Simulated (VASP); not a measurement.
Wanted: the native input for a VASP 6.6.1 run.

* Task: single point
* Functional: PBEsol
* Potentials or basis: VASP PAW PBE potentials, release 64 (Co, Bi_d, Te)
* Cutoff: 600 eV
* k mesh: 2 × 2 × 4
* Occupations: gaussian, width 0.05 eV
* Spin: no spin polarisation
* Hubbard terms: Co d U = 4.0 eV
* Dipole correction: no
* Further INCAR settings: ALGO = Normal; EDIFF = 1e-06; NBANDS = 109

The structure of CoBi7Te12 lies in POSCAR:

```
CoBi7Te12
1.0
    4.3950000000      2.5374544000     20.2933333000
   -4.3950000000      2.5374544000     20.2933333000
    0.0000000000     -2.5374544000     10.1466667000
Co Bi Te
1 7 12
Direct
    0.2056435485      0.2056435485      0.3638107884
    0.2022711460      0.7038505315      0.3898356340
    0.7038505315      0.2022711460      0.3898356340
    0.7016329163      0.7016329163      0.3929420873
    0.2977906679      0.2977906679      0.6205941901
    0.2996396143      0.8037508830      0.5992270929
    0.8037508830      0.2996396143      0.5992270929
    0.8025640744      0.8025640744      0.5899999915
    0.9960135662      0.9960135662      0.0139978464
    0.0239692408      0.4628913689      0.0507194410
    0.4628913689      0.0239692408      0.0507194410
    0.4999508950      0.4999508950      0.0015879623
    0.3861982060      0.3861982060      0.8107381309
    0.3668268284      0.9400749816      0.7219907713
    0.9400749816      0.3668268284      0.7219907713
    0.8953857511      0.8953857511      0.7889531523
    0.1054231535      0.1054231535      0.2100562409
    0.1023910583      0.6033052284      0.2261630954
    0.6033052284      0.1023910583      0.2261630954
    0.6004263401      0.6004263401      0.2314475408
```

One way to write it, as run:

INCAR

```
  PREC = Accurate
  ENCUT = 600
  EDIFF = 1E-6
  ISMEAR = 0
  SIGMA = 0.05
  LREAL = F
  LASPH = T
  NELM = 200
  ALGO = Normal
  ISIF = 2
  LWAVE = F
  LCHARG = F
  LMAXMIX = 4
  LDAU = T
  LDAUTYPE = 2
  LDAUL = 2 -1 -1
  LDAUU = 4 0 0
  LDAUJ = 0 0 0
  LDAUPRINT = 1
  GGA = PS
  NBANDS = 109
  GGA_COMPAT = F
  KPAR = 4
```

KPOINTS

```
regular mesh
0
Gamma
  2 2 4
```

Potentials or basis: VASP PAW PBE potentials, release 64 (Co, Bi_d, Te).

Run with:

```console
$ cat potpaw_PBE.64/Co/POTCAR potpaw_PBE.64/Bi_d/POTCAR potpaw_PBE.64/Te/POTCAR > POTCAR
$ mpirun -np 4 vasp_std > vasp.out
```

It gave:

```yaml
Pressure: -1.9 GPa
Largest_force: 0.828 eV/Å
Band_gap_on_the_k_mesh: 0.32 eV (least direct gap 0.38 eV)
```

Caveat: the PAW data sets were made with another functional, which shifts forces and pressure a little; spin-orbit coupling is left out, which moves the levels of the heavy elements; the U is typed as a test and isn't derived for this compound.

It took 32 min on 4 MPI ranks on Intel(R) Xeon(R) Platinum 8375C CPU @ 2.90GHz (Ice Lake), with other jobs on the host, peak memory 4 GiB a rank.
